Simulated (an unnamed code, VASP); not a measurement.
## RbMgH2 in VASP and in the unnamed code

```
Rb Mg H
1.0
     4.60679    0.00000    0.00000
    -2.30340    3.98960    0.00000
     0.00000    0.00000    8.23937
Rb Mg H
2 2 4
Direct
  0.00000 0.00000 0.00000
  0.00000 0.00000 0.50000
  0.66667 0.33333 0.25000
  0.33333 0.66667 0.75000
  0.00000 0.00000 0.25000
  0.00000 0.00000 0.75000
  0.33333 0.66667 0.25000
  0.66667 0.33333 0.75000
```

Alike in both runs: task relaxation of cell and atoms; functional PBE; k mesh 6 × 6 × 2; occupations gaussian, width 0.1 eV; no spin polarisation.

```csv
,VASP,unnamed code
version,VASP 6.6.1,unnamed code
potentials or method,"VASP PAW PBE potentials, release 64 (Rb_sv, Mg_sv, H)","scalar-relativistic, plane waves, PAW"
plane-wave cutoff (eV),840,420
valence electrons in the cell,42,42
```

```tsv
	VASP	unnamed code	unnamed code less VASP
gap on the k mesh at the Fermi level, each at its own relaxed structure (eV)	none	none	-
relaxed volume (Å³/atom)	19.44	19.92	+0.484
relaxed length of the cell vector where the two differ most in proportion (Å)	11.388	11.916	+0.5287
```

A gap of «none» marks a metal or a gap that the smearing closes.

The k mesh is coarse, so the values compare programs but aren't converged.

Run times:

|  | VASP | unnamed code |
| --- | --- | --- |
| wall time | not given | 108 s |
| run on | 1 core | 1 thread |
| processor | Intel Xeon Platinum 8488C (Sapphire Rapids) | Intel Xeon at 2.5 GHz (Skylake/Cascade Lake) |
| launch command | `mpirun -np 1 vasp_std > vasp.out` | `dft run input.yaml --threads 1 --pin off --max-ram 2560MiB --backend cpu --events-out ev --progress --plain --runs-dir out` |

Each time is that of a single run on a shared host, so it is rough. The unnamed code's time covers its whole relaxation, of 14 steps. The unnamed code was a development build. These times show the scale of the cost.
